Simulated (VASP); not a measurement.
Set up this calculation in VASP 6.6.1, as the native input.

```yaml
Task: single point
Functional: r2SCAN
Dispersion: D3(BJ)
Potentials_or_basis: VASP PAW PBE potentials, release 64 (O, H, S)
Cutoff: 580 eV
k_mesh: 1 × 1 × 1
Occupations: fermi-dirac, width 0.05 eV
Spin: no spin polarisation
Dipole_correction: no
Further_INCAR_settings: ALGO = Normal; EDIFF = 1e-06; NBANDS = 60
```

The system is H16SO10.

```
CELL_PARAMETERS angstrom
7.41807 0.00000 0.00000
0.00000 7.41807 0.00000
0.00000 0.00000 7.41807
ATOMIC_POSITIONS crystal
O 0.88167 0.56036 0.10492
O 0.52129 0.57044 0.64018
O 0.44894 0.87899 0.39063
O 0.50245 0.02142 0.79440
O 0.27153 0.14345 0.06476
O 0.75042 0.28978 0.71051
O 0.75104 0.70710 0.39486
O 0.14854 0.89456 0.57496
O 0.28038 0.53856 0.21704
O 0.39030 0.28869 0.36876
H 0.78297 0.49762 0.06159
H 0.97706 0.52492 0.03826
H 0.63140 0.61821 0.58120
H 0.45812 0.52826 0.53038
H 0.32453 0.83704 0.42946
H 0.41426 0.97769 0.30958
H 0.47755 0.96225 0.68095
H 0.53757 0.14434 0.75521
H 0.16589 0.16405 0.99078
H 0.33952 0.04972 0.01646
H 0.66703 0.39621 0.71183
H 0.78535 0.28764 0.58243
H 0.65284 0.78895 0.40578
H 0.78874 0.71761 0.27165
H 0.02656 0.83452 0.53056
H 0.14184 0.02052 0.53243
S 0.40706 0.38758 0.20158
```

One way to write it, as run:

POSCAR

```
H16SO10
1.0
    7.4180710000      0.0000000000      0.0000000000
    0.0000000000      7.4180710000      0.0000000000
    0.0000000000      0.0000000000      7.4180710000
O H S
10 16 1
Direct
    0.8816712593      0.5603613123      0.1049194595
    0.5212945522      0.5704447962      0.6401799066
    0.4489442067      0.8789886212      0.3906271590
    0.5024486824      0.0214206631      0.7943978967
    0.2715261151      0.1434469959      0.0647607714
    0.7504242006      0.2897788387      0.7105081631
    0.7510443079      0.7070975729      0.3948600654
    0.1485426602      0.8945587067      0.5749607951
    0.2803828650      0.5385631925      0.2170375560
    0.3903036248      0.2886869107      0.3687616363
    0.7829663534      0.4976226299      0.0615928319
    0.9770599392      0.5249208318      0.0382579245
    0.6314040402      0.6182065391      0.5812023099
    0.4581244909      0.5282640190      0.5303804722
    0.3245318089      0.8370370141      0.4294647490
    0.4142586395      0.9776935271      0.3095818306
    0.4775500261     -0.0377456619      0.6809452215
    0.5375656286      0.1443367150      0.7552098113
    0.1658921841      0.1640453428     -0.0092207260
    0.3395222289      0.0497164290      0.0164598047
    0.6670332489      0.3962081247      0.7118292613
    0.7853524184      0.2876354244      0.5824290439
    0.6528381839      0.7889517369      0.4057793461
    0.7887360474      0.7176124359      0.2716474404
    0.0265567693      0.8345161431      0.5305557199
    0.1418428052      1.0205213727      0.5324295224
    0.4070600025      0.3875805449      0.2015753152
```

INCAR.step1

```
PREC = Accurate
ENCUT = 580
ISMEAR = -1
SIGMA = 0.05
LREAL = F
LASPH = T
NELM = 120
NBANDS = 60
GGA = PE
ALGO = Normal
EDIFF = 1E-5
LWAVE = T
LCHARG = F
GGA_COMPAT = F
```

INCAR.step2

```
PREC = Accurate
ENCUT = 580
EDIFF = 1E-6
ISMEAR = -1
SIGMA = 0.05
LREAL = F
LASPH = T
NELM = 120
ALGO = Normal
ISIF = 2
LWAVE = F
LCHARG = F
METAGGA = R2SCAN
LMIXTAU = T
IVDW = 12
VDW_S6 = 1.0
VDW_S8 = 0.78981345
VDW_A1 = 0.49484001
VDW_A2 = 5.73083694
NBANDS = 60
ISTART = 1
GGA_COMPAT = F
```

KPOINTS

```
regular mesh
0
Gamma
  1 1 1
```

Potentials or basis: VASP PAW PBE potentials, release 64 (O, H, S).

The run is started by

```sh
$ cat potpaw_PBE.64/O/POTCAR potpaw_PBE.64/H/POTCAR potpaw_PBE.64/S/POTCAR > POTCAR
$ cp INCAR.step1 INCAR
$ mpirun -np 1 vasp_gam > vasp.out
$ cp INCAR.step2 INCAR
$ mpirun -np 1 vasp_gam > vasp.out
```

It gave:

| Property | Result |
| --- | --- |
| Pressure | -0.1 GPa |
| Largest force | 3.971 eV/Å |
| Dispersion energy per atom | -0.014 eV |

Caveat: the k points lie up to 0.85 Å⁻¹ apart, too coarse for converged energies, forces and pressures; the atoms stand as in a frame of molecular dynamics; the PAW data sets were made with another functional, which shifts forces and pressure a little.

Wall time 7.5 min on 1 thread of Intel Xeon 8481C (shared host), peak memory 0.53 GiB.
